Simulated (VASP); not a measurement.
# Ge (Cmcm) in VASP: single point with PBE

Aim: the single point of Ge with PBE.

Program: VASP 6.6.1. These are calculated values, not measurements. Logs are shortened: lines on timing, memory, paths and dates and some standing lists are left out, and cuts for length are marked.

**1. The cell of the first run**

It takes space group Cmcm (No. 63, orthorhombic). The conventional cell has a = 6.046 Å, b = 12.604 Å, c = 4.064 Å, α = 90.00°, β = 90.00°, γ = 90.00°. Ge (site symmetry m) has 4 Ge at 2.50 to 2.51 Å within 3.3 Å. Within 3.3 Å of Ge (site symmetry m2m) lie 4 Ge at 2.47 to 2.50 Å.

The cell was generated, and may not be a known phase.

**2. Single point, PBE**

INCAR

```
SYSTEM = Ge
ALGO     = Normal         ! electronic algorithm
EDIFF    = 1E-6           ! SCF threshold, eV
ENCUT    = 500            ! plane-wave cutoff, eV
GGA      = PE             ! functional
GGA_COMPAT= .False.      
ISIF     = 2              ! what is computed and relaxed
ISMEAR   = 0              ! smearing method
LASPH    = .True.         ! aspherical terms in the spheres
LCHARG   = .True.         ! write CHGCAR
LELF     = .True.         ! ELF
LREAL    = .False.        ! projectors in reciprocal space
LVHAR    = .True.       
LWAVE    = .False.        ! write WAVECAR
NBANDS   = 51             ! bands
NELM     = 120            ! most SCF steps
PREC     = Accurate       ! precision mode
SIGMA    = 0.01           ! smearing width, eV
```

KPOINTS

```
k-points
0
Gamma
  8 8 10
  0 0 0
```

POSCAR

```
Ge
1.0
    3.0228115596     -6.3021441579      0.0000000000
    3.0228115596      6.3021441579      0.0000000000
    0.0000000000      0.0000000000      4.0643545989
Ge
6
Direct
    0.0112280294      0.4018925403      0.7500000000
    0.4018925403      0.0112280294      0.2500000000
    0.5981074597      0.9887719706      0.7500000000
    0.9887719706      0.5981074597      0.2500000000
    0.4443937011      0.5556062989      0.7500000000
    0.5556062989      0.4443937011      0.2500000000
```

Potentials or basis: VASP PAW PBE potentials, release 64 (Ge_d).

The run is started by

```console
cat potpaw_PBE.64/Ge_d/POTCAR > POTCAR
mpirun -np 1 vasp_std > vasp.out
```

OUTCAR:

```text
SYSTEM = Ge
   EDIFF = 1E-6
   ENCUT = 500
   GGA = PE
   ISIF = 2
   ISMEAR = 0
   LASPH = .True.
   LREAL = .False.
   NELM = 120
   PREC = Accurate

 ion  position               nearest neighbor table
   1  0.011  0.402  0.750-   3 2.50   5 2.50   4 2.51   4 2.51
   2  0.402  0.011  0.250-   4 2.50   6 2.50   3 2.51   3 2.51
   3  0.598  0.989  0.750-   1 2.50   5 2.50   2 2.51   2 2.51
   4  0.989  0.598  0.250-   2 2.50   6 2.50   1 2.51   1 2.51
   5  0.444  0.556  0.750-   6 2.47   6 2.47   1 2.50   3 2.50
   6  0.556  0.444  0.250-   5 2.47   5 2.47   2 2.50   4 2.50

  LATTYP: Found a base centered orthorhombic cell.
 ALAT       =     6.0456231192
 B/A-ratio  =     2.0848617367
 C/A-ratio  =     0.6722805108

  Lattice vectors:

 A1 = (   3.0228115596,  -6.3021441579,   0.0000000000)
 A2 = (   3.0228115596,   6.3021441579,   0.0000000000)
 A3 = (   0.0000000000,   0.0000000000,   4.0643545989)

Analysis of symmetry for initial positions (statically):
=====================================================================
 Subroutine PRICEL returns:
 Original cell was already a primitive cell.

 Routine SETGRP: Setting up the symmetry group for a
 base centered orthorhombic supercell.

 Subroutine GETGRP returns: Found  8 space group operations
 (whereof  4 operations were pure point group operations)
 out of a pool of  8 trial point group operations.

The static configuration has the point symmetry C_2h.
 The point group associated with its full space group is D_2h.

Analysis of symmetry for dynamics (positions and initial velocities):
=====================================================================
 Subroutine PRICEL returns:
 Original cell was already a primitive cell.

 Routine SETGRP: Setting up the symmetry group for a
 base centered orthorhombic supercell.

 Subroutine GETGRP returns: Found  8 space group operations
 (whereof  4 operations were pure point group operations)
 out of a pool of  8 trial point group operations.

The dynamic configuration has the point symmetry C_2h.
 The point group associated with its full space group is D_2h.

 Subroutine INISYM returns: Found  8 space group operations
 (whereof  4 operations are pure point group operations),
 and found     1 'primitive' translations

----------------------------------------------------------------------------------------

[... 97 lines left out ...]
   LASPH  =      T    aspherical Exc in radial PAW
   ENCUT  =  500.0 eV  36.75 Ry    6.06 a.u.  12.74 12.74  7.41*2*pi/ulx,y,z
   NELM   =    120;   NELMIN=  2; NELMDL= -5     # of ELM steps
   EDIFF  = 0.1E-05   stopping-criterion for ELM
   LREAL  =      F    real-space projection
   EDIFFG = 0.1E-04   stopping-criterion for IOM
   NSW    =      0    number of steps for IOM
   IBRION =     -1    ionic relax: 0-MD 1-quasi-New 2-CG
   NFREE  =      0    steps in history (QN), initial steepest desc. (CG)
   ISIF   =      2    stress and relaxation
   ISYM   =      2    0-nonsym 1-usesym 2-fastsym
   POTIM  = 0.5000    time-step for ionic-motion
   TEBEG  =    0.0;   TEEND  =   0.0 temperature during run
   PSTRESS=    0.0 pullay stress
   NELECT =      84.0000    total number of electrons
   NUPDOWN=      -1.0000    fix difference up-down
   EMIN   =  10.00;   EMAX   =-10.00  energy-range for DOS
   EFERMI =   0.00;   METHOD = LEGACY
   ISMEAR =     0;   SIGMA  =   0.01  broadening in eV -4-tet -1-fermi 0-gaus
   EFERMI_NEDOS =   21; number of points for ismear=-14 and -15
   IALGO  =     38    algorithm
   IMIX   =      4    mixing-type and parameters
     AMIX     =   0.40;   BMIX     =  1.00
     AMIX_MAG =   1.60;   BMIX_MAG =  1.00
  volume/ion in A,a.u.               =      25.81       174.17
  Fermi-wavevector in a.u.,A,eV,Ry     =   1.335142  2.523053 24.253817  1.782605
  Thomas-Fermi vector in A             =   2.463869
   LORBIT       =      0    0 simple, 1 ext, 2 COOP (PROOUT), +10 PAW based schemes
   GGA     = PE    functional components
   LHFCALC =     F    Hartree Fock is set to
   AEXX    =    0.0000 exact exchange contribution
   IVDW    =     0    specifies the selected vdW correction
   LEPSILON=     F    determine dielectric tensor
   LRPA    =     F    only Hartree local field effects (RPA)
 non-spin polarized calculation
 Gauss-broadening in eV      SIGMA  =   0.01
  energy-cutoff  :      500.00
  volume of cell :      154.85
 maximum number of plane-waves:      3956
 NGX is ok and might be reduce to    54

 number of electron      83.9999961 magnetization

 Free energy of the ion-electron system (eV)
  ---------------------------------------------------
  ext. energy  EPLUGINS =         0.00000000
  ---------------------------------------------------
  free energy    TOTEN  =       -26.58082805 eV

  energy without entropy =      -26.58082804  energy(sigma->0) =      -26.58082804

 E-fermi :   3.6378     XC(G=0):  -9.1390

 val. band max:        3.6112044048   @ k =   0.0000   0.0000   0.0000
 cond. band min:       3.6643791950   @ k =   0.0000   0.0000   0.0000
 fundamental gap:      0.0531747901
 Fermi energy:         3.6377921103

 k-point     1 :       0.0000    0.0000    0.0000
  band No.  band energies     occupation
      1     -21.0730      2.00000
      2     -21.0166      2.00000
      3     -21.0074      2.00000
      4     -21.0060      2.00000
      5     -20.9842      2.00000
      6     -20.9748      2.00000
[... 1285 lines left out ...]
     50       8.4237      0.00000
     51       8.8145      0.00000

 [... further k-points ...]
[... 5 lines left out ...]
  --------------------------------------------------------------------------------------
  -------------------------------------------------------------------------------------
  Total       -0.0674623     -0.0779576     -0.0772144      0.0000000      0.0000000      0.0000000
  in kB       -0.6979929     -0.8065808     -0.7988919      0.0000000      0.0000000      0.0000000
  external PRESSURE =      -0.7678219 kB  Pullay stress =       0.0000000 kB

 VOLUME and BASIS-vectors are now :
 -----------------------------------------------------------------------------
  energy-cutoff  :      500.00
  volume of cell :      154.85
      direct lattice vectors                 reciprocal lattice vectors
     3.022811560 -6.302144158  0.000000000     0.165408922 -0.079338077  0.000000000
     3.022811560  6.302144158  0.000000000     0.165408922  0.079338077  0.000000000
     0.000000000  0.000000000  4.064354599     0.000000000  0.000000000  0.246041524

 POSITION                                       TOTAL-FORCE (eV/Angst)
 -----------------------------------------------------------------------------------
      1.24879      2.46202      3.04827         0.000957     -0.000169     -0.000000
      1.24879     -2.46202      1.01609         0.000957      0.000169      0.000000
      4.79684      2.46202      3.04827        -0.000957     -0.000169     -0.000000
      4.79684     -2.46202      1.01609        -0.000957      0.000169      0.000000
      3.02281      0.70088      3.04827        -0.000000     -0.003566     -0.000000
      3.02281     -0.70088      1.01609        -0.000000      0.003566      0.000000
 -----------------------------------------------------------------------------------
    total drift:                               -0.000000     -0.000000     -0.000000

  FREE ENERGIE OF THE ION-ELECTRON SYSTEM (eV)
  ---------------------------------------------------
  free  energy   TOTEN  =       -26.5808280522 eV

  energy  without entropy=      -26.5808280372  energy(sigma->0) =      -26.58082804
```

stdout:

```text
POSCAR found type information on POSCAR Ge
 POSCAR found :  1 types and       6 ions
 scaLAPACK will be used
 LDA part: xc-table for (Slater+PW92), standard interpolation
 POSCAR, INCAR and KPOINTS ok, starting setup
 FFT: planning ... GRIDC
 FFT: planning ... GRID_SOFT
 FFT: planning ... GRID
 WAVECAR not read
 entering main loop
```

It took 25 min on 1 thread of Oxide Virtual Turin-like, shared host; peak memory 0.67 GiB.

What came out:

```yaml
Free_energy: -26.5808 eV
Pressure: -0.1 GPa
Largest_force: 0.004 eV/Å
Band_gap_on_the_k_mesh: 0.05 eV
```

Forces in eV/Å, atoms in the order of the input:
```
Ge   0.001  0.000  0.000
Ge   0.001  0.000  0.000
Ge  -0.001  0.000  0.000
Ge  -0.001  0.000  0.000
Ge   0.000 -0.004  0.000
Ge   0.000  0.004  0.000
```

A k mesh can miss the band edges.
